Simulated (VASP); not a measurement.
# O (Fd-3m) in VASP: a series of runs

O is run at these levels: r2SCAN; tasks: single point.

Everything below comes from runs of VASP 6.6.1. Logs are shortened: lines on timing, memory, paths and dates and some standing lists are left out, and cuts for length are marked.

## 1. The cell of the first run

It takes space group Fd-3m (No. 227, cubic). The conventional cell has a = 4.284 Å, b = 4.284 Å, c = 4.284 Å, α = 90.00°, β = 90.00°, γ = 90.00°. Within 2.5 Å of O (site symmetry -43m) lie 4 O at 1.86 Å.

## 2. Single point, r2SCAN

The input, POSCAR:

```
O
1.0
    0.0000000000      2.1419744576      2.1419744576
    2.1419744576      0.0000000000      2.1419744576
    2.1419744576      2.1419744576      0.0000000000
O
2
Direct
    0.0000000000      0.0000000000      0.0000000000
    0.2500000000      0.2500000000      0.2500000000
```

The input, INCAR.step1:

```
SYSTEM = O
  PREC = Accurate
  ENCUT = 520
  ISMEAR = -1
  SIGMA = 0.1
  LREAL = .FALSE.
  LASPH = .TRUE.
  NELM = 100
  NBANDS = 13
  GGA = PE
  ALGO = Normal
  EDIFF = 1E-4
  LWAVE = .TRUE.
  LCHARG = .FALSE.
```

The input, INCAR.step2:

```
SYSTEM = O
  PREC = Accurate
  ENCUT = 520
  EDIFF = 1E-6
  ISMEAR = -1
  SIGMA = 0.1
  LREAL = .FALSE.
  LASPH = .TRUE.
  NELM = 100
  ALGO = Normal
  ISIF = 2
  LWAVE = .FALSE.
  LCHARG = .FALSE.
  METAGGA = R2SCAN
  LMIXTAU = .TRUE.
  NBANDS = 13
  ISTART = 1
```

The input, KPOINTS:

```
Automatic mesh
0
G
  13 13 13
  0 0 0
```

Potentials or basis: VASP PAW PBE potentials, release 64 (O).

Run with:

```
$ cat potpaw_PBE.64/O/POTCAR > POTCAR
$ cp INCAR.step1 INCAR
$ mpirun -np 1 vasp_std > vasp.out
$ cp INCAR.step2 INCAR
$ mpirun -np 1 vasp_std > vasp.out
```

OUTCAR:

```text
SYSTEM = O
   PREC = Accurate
   ENCUT = 520
   EDIFF = 1E-6
   ISMEAR = -1
   LREAL = .FALSE.
   LASPH = .TRUE.
   NELM = 100
   ISIF = 2
   METAGGA = R2SCAN
   ISTART = 1

 ion  position               nearest neighbor table
   1  0.000  0.000  0.000-   2 1.86   2 1.86   2 1.86   2 1.86
   2  0.250  0.250  0.250-   1 1.86   1 1.86   1 1.86   1 1.86

  LATTYP: Found a face centered cubic cell.
 ALAT       =     4.2839489152

  Lattice vectors:

 A1 = (   0.0000000000,   2.1419744576,   2.1419744576)
 A2 = (   2.1419744576,   0.0000000000,   2.1419744576)
 A3 = (   2.1419744576,   2.1419744576,   0.0000000000)

Analysis of symmetry for initial positions (statically):
=====================================================================
 Subroutine PRICEL returns:
 Original cell was already a primitive cell.

 Routine SETGRP: Setting up the symmetry group for a
 face centered cubic supercell.

 Subroutine GETGRP returns: Found 48 space group operations
 (whereof 24 operations were pure point group operations)
 out of a pool of 48 trial point group operations.

The static configuration has the point symmetry T_d .
 The point group associated with its full space group is O_h .

Analysis of symmetry for dynamics (positions and initial velocities):
=====================================================================
 Subroutine PRICEL returns:
 Original cell was already a primitive cell.

 Routine SETGRP: Setting up the symmetry group for a
 face centered cubic supercell.

 Subroutine GETGRP returns: Found 48 space group operations
 (whereof 24 operations were pure point group operations)
 out of a pool of 48 trial point group operations.

The dynamic configuration has the point symmetry T_d .
 The point group associated with its full space group is O_h .

 Subroutine INISYM returns: Found 48 space group operations
 (whereof 24 operations are pure point group operations),
 and found     1 'primitive' translations

----------------------------------------------------------------------------------------

                                     Primitive cell

  volume of cell :      19.6550

  direct lattice vectors                    reciprocal lattice vectors
     0.000000000  2.141974458  2.141974458    -0.233429488  0.233429488  0.233429488
     2.141974458  0.000000000  2.141974458     0.233429488 -0.233429488  0.233429488
     2.141974458  2.141974458  0.000000000     0.233429488  0.233429488 -0.233429488

[... 85 lines left out ...]
   EDIFFG = 0.1E-04   stopping-criterion for IOM
   NSW    =      0    number of steps for IOM
   IBRION =     -1    ionic relax: 0-MD 1-quasi-New 2-CG
   NFREE  =      0    steps in history (QN), initial steepest desc. (CG)
   ISIF   =      2    stress and relaxation
   ISYM   =      2    0-nonsym 1-usesym 2-fastsym
   POTIM  = 0.5000    time-step for ionic-motion
   TEBEG  =    0.0;   TEEND  =   0.0 temperature during run
   PSTRESS=    0.0 pullay stress
   NELECT =      12.0000    total number of electrons
   NUPDOWN=      -1.0000    fix difference up-down
   EMIN   =  10.00;   EMAX   =-10.00  energy-range for DOS
   EFERMI =   0.00;   METHOD = LEGACY
   ISMEAR =    -1;   SIGMA  =   0.10  broadening in eV -4-tet -1-fermi 0-gaus
   EFERMI_NEDOS =   21; number of points for ismear=-14 and -15
   IALGO  =     38    algorithm
   IMIX   =      4    mixing-type and parameters
     AMIX     =   0.40;   BMIX     =  1.00
     AMIX_MAG =   1.60;   BMIX_MAG =  1.00
  volume/ion in A,a.u.               =       9.83        66.32
  Fermi-wavevector in a.u.,A,eV,Ry     =   1.388815  2.624479 26.243001  1.928806
  Thomas-Fermi vector in A             =   2.512905
   LORBIT       =      0    0 simple, 1 ext, 2 COOP (PROOUT), +10 PAW based schemes
   METAGGA = R2SCAN    functional components
   LHFCALC =     F    Hartree Fock is set to
   AEXX    =    0.0000 exact exchange contribution
   IVDW    =     0    specifies the selected vdW correction
   LEPSILON=     F    determine dielectric tensor
   LRPA    =     F    only Hartree local field effects (RPA)
 non-spin polarized calculation
  energy-cutoff  :      520.00
  volume of cell :       19.65
 maximum number of plane-waves:       540
   NGX = 11   NGY = 11   NGZ = 11

 number of electron      12.0000001 magnetization

 Free energy of the ion-electron system (eV)
  ---------------------------------------------------
  ext. energy  EPLUGINS =         0.00000000
  ---------------------------------------------------
  free energy    TOTEN  =        -7.48896822 eV

  energy without entropy =       -7.44544921  energy(sigma->0) =       -7.46720872

 E-fermi :   1.0352     XC(G=0): -11.1607

 val. band max:        1.0141225392   @ k =   0.3846   0.0769   0.0000
 cond. band min:       1.0368944056   @ k =   0.1538   0.1538   0.0000
 fundamental gap:      0.0227718664
 Fermi energy:         1.0352187265

 k-point     1 :       0.0000    0.0000    0.0000
  band No.  band energies     occupation
      1     -22.5102      2.00000
      2     -13.3327      2.00000
      3      -3.3168      2.00000
      4      -3.3168      2.00000
      5      -3.3168      2.00000
      6       0.2430      1.99928
      7       0.2430      1.99927
      8       0.2430      1.99927
      9      11.4085      0.00000
     10      25.9721      0.00000
     11      25.9721      0.00000
     12      25.9721      0.00000
     13      26.6859      0.00000
[... 354 lines left out ...]
  band No.  band energies     occupation
      1     -20.5105      2.00000
      2     -16.5509      2.00000
      3      -5.6394      2.00000
      4      -4.7147      2.00000
      5      -2.8339      2.00000
      6       0.7725      1.86518
      7       1.8925      0.00038
      8       2.4459      0.00000
      9      14.6892      0.00000
     10      17.3622      0.00000
     11      23.2484      0.00000
     12      23.3035      0.00000
     13      31.0722      0.00000

 [... further k-points ...]
[... 5 lines left out ...]
  --------------------------------------------------------------------------------------
  -------------------------------------------------------------------------------------
  Total        0.8469429      0.8469429      0.8469429      0.0000000      0.0000000     -0.0000000
  in kB       69.0385798     69.0385798     69.0385798      0.0000000      0.0000000     -0.0000000
  external PRESSURE =      69.0385798 kB  Pullay stress =       0.0000000 kB

 VOLUME and BASIS-vectors are now :
 -----------------------------------------------------------------------------
  energy-cutoff  :      520.00
  volume of cell :       19.65
      direct lattice vectors                 reciprocal lattice vectors
     0.000000000  2.141974458  2.141974458    -0.233429488  0.233429488  0.233429488
     2.141974458  0.000000000  2.141974458     0.233429488 -0.233429488  0.233429488
     2.141974458  2.141974458  0.000000000     0.233429488  0.233429488 -0.233429488

 POSITION                                       TOTAL-FORCE (eV/Angst)
 -----------------------------------------------------------------------------------
      0.00000      0.00000      0.00000        -0.000000      0.000000     -0.000000
      1.07099      1.07099      1.07099         0.000000     -0.000000      0.000000
 -----------------------------------------------------------------------------------
    total drift:                               -0.000000      0.000000      0.000000

  FREE ENERGIE OF THE ION-ELECTRON SYSTEM (eV)
  ---------------------------------------------------
  free  energy   TOTEN  =        -7.4889682246 eV

  energy  without entropy=       -7.4454492070  energy(sigma->0) =       -7.46720872
```

OSZICAR.step1:

```text
N       E                     dE             d eps       ncg     rms          rms(c)
DAV:   1     0.348697906860E+02    0.34870E+02   -0.66406E+03  2216   0.879E+02
DAV:   2    -0.522877937433E+01   -0.40099E+02   -0.38070E+02  2646   0.181E+02
DAV:   3    -0.615014753203E+01   -0.92137E+00   -0.91375E+00  2799   0.250E+01
DAV:   4    -0.615225492209E+01   -0.21074E-02   -0.21073E-02  2714   0.148E+00
DAV:   5    -0.615226181327E+01   -0.68912E-05   -0.68908E-05  2413   0.758E-02    0.695E-01
DAV:   6    -0.615100953938E+01    0.12523E-02   -0.27764E-03  2774   0.464E-01    0.399E-01
DAV:   7    -0.615152598244E+01   -0.51644E-03   -0.20777E-03  2714   0.401E-01    0.884E-02
DAV:   8    -0.615162708842E+01   -0.10111E-03   -0.10258E-04  2030   0.114E-01    0.121E-02
DAV:   9    -0.615163819249E+01   -0.11104E-04   -0.92498E-06  1967   0.333E-02
   1 F= -.61516382E+01 E0= -.61285456E+01  d E =-.461852E-01
```

Wall time 24 s (1 thread of Intel Xeon 8481C, shared host); peak memory 0.14 GiB.

What came out:

- Free energy: -7.4890 eV
- Pressure: 6.9 GPa
- Band gap on the k mesh: zero (bands 6 and 7 overlap by 1.24 eV)

Levels at points of the mesh, in eV from the Fermi level:
```
           k point  band 4  band 5  band 6  band 7  band 8  band 9
(0.00, 0.00, 0.00)   -4.35   -4.35   -0.79   -0.79   -0.79   10.37
```

Caveat: the cell stands under pressure; the PAW data sets were made with another functional, which shifts forces and pressure a little.

## 3. Single point, r2SCAN

POSCAR is that of step 2.

The input, INCAR.step1:

```
PREC = Accurate
ENCUT = 520
ISMEAR = -1
SIGMA = 0.1
LREAL = False
LASPH = True
NELM = 80
NBANDS = 13
GGA = PE
ALGO = Normal
EDIFF = 1E-4
LWAVE = True
LCHARG = False
```

The input, INCAR.step2:

```
PREC = Accurate
ENCUT = 520
EDIFF = 1E-7
ISMEAR = -1
SIGMA = 0.1
LREAL = False
LASPH = True
NELM = 80
ALGO = Normal
ISIF = 2
LWAVE = False
LCHARG = False
METAGGA = R2SCAN
LMIXTAU = True
NBANDS = 13
ISTART = 1
```

The input, KPOINTS:

```
Automatic mesh
0
Gamma
  13 13 13
```

Potentials or basis: VASP PAW PBE potentials, release 64 (O).

Run with:

```
$ cat potpaw_PBE.64/O/POTCAR > POTCAR
$ cp INCAR.step1 INCAR
$ mpirun -np 1 vasp_std > vasp.out
$ cp INCAR.step2 INCAR
$ mpirun -np 1 vasp_std > vasp.out
```

It took 32 s on 1 thread of Intel Xeon 8481C, shared host; peak memory 0.14 GiB.

The run converged. Its results:

| Item | Value |
| --- | --- |
| Free energy | -7.4890 eV |
| Pressure | 6.9 GPa |
| Band gap on the k mesh | zero (bands 6 and 7 overlap by 1.24 eV) |

Levels at points of the mesh, in eV from the Fermi level:
```
           k point  band 3  band 4  band 5  band 6  band 7  band 8  band 9  band 10
(0.00, 0.00, 0.00)   -4.35   -4.35   -4.35   -0.79   -0.79   -0.79   10.37    24.94
```

Caveat: the cell stands under pressure; the PAW data sets were made with another functional, which shifts forces and pressure a little.

The gap in the log of VASP goes by the Fermi energy; the results here count the filled bands.